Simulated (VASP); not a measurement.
A run of VASP 6.6.1 is set up as follows.

The input INCAR:

```
SYSTEM = InSb
  PREC = Accurate
  ENCUT = 400
  EDIFF = 1E-6
  ISMEAR = 0
  SIGMA = 0.05
  LREAL = .False.
  LASPH = .True.
  NELM = 120
  ALGO = Normal
  ISIF = 2
  LWAVE = .False.
  LCHARG = .True.
  LDIPOL = .True.
  IDIPOL = 3
  DIPOL = 0.5 0.5 0.257
  GGA = PE
  IVDW = 12
  LELF = .True.
  LVHAR = .True.
  LVACPOTAV = .True.
  NBANDS = 16
  GGA_COMPAT = .False.
  NELMDL = -8
```

KPOINTS

```
Automatic mesh
0
Gamma
  6 6 1
  0 0 0
```

The input POSCAR:

```
InSb
1.0
    4.6453219063      0.0000000000      0.0000000000
   -2.3226609532      4.0229667796      0.0000000000
    0.0000000000      0.0000000000     19.0491162848
In Sb
1 1
Direct
    0.3333333333      0.6666666667      0.2768925374
    0.6666666667      0.3333333333      0.2362314310
```

Potentials or basis: VASP PAW PBE potentials, release 64 (In_d, Sb).

Launch:

```bash
$ cat potpaw_PBE.64/In_d/POTCAR potpaw_PBE.64/Sb/POTCAR > POTCAR
$ mpirun -np 1 vasp_std > vasp.out
```

What does it give for the largest force?

0.016 eV/Å.

What does it give for the dispersion energy per atom?

-0.142 eV.

Predict the band gap on the k mesh.

0.74 eV, direct.

Forces on the atoms (eV/Å):
```
In   0.000  0.000  0.016
Sb   0.000  0.000 -0.016
```

Caveat: spin-orbit coupling is left out, which moves the levels of the heavy elements.

The PBE+D3(BJ) single point behind this (2 atoms in its input) took 62 s on one MPI rank of AMD EPYC 7R43 (Zen 3). The host was shared with other jobs.
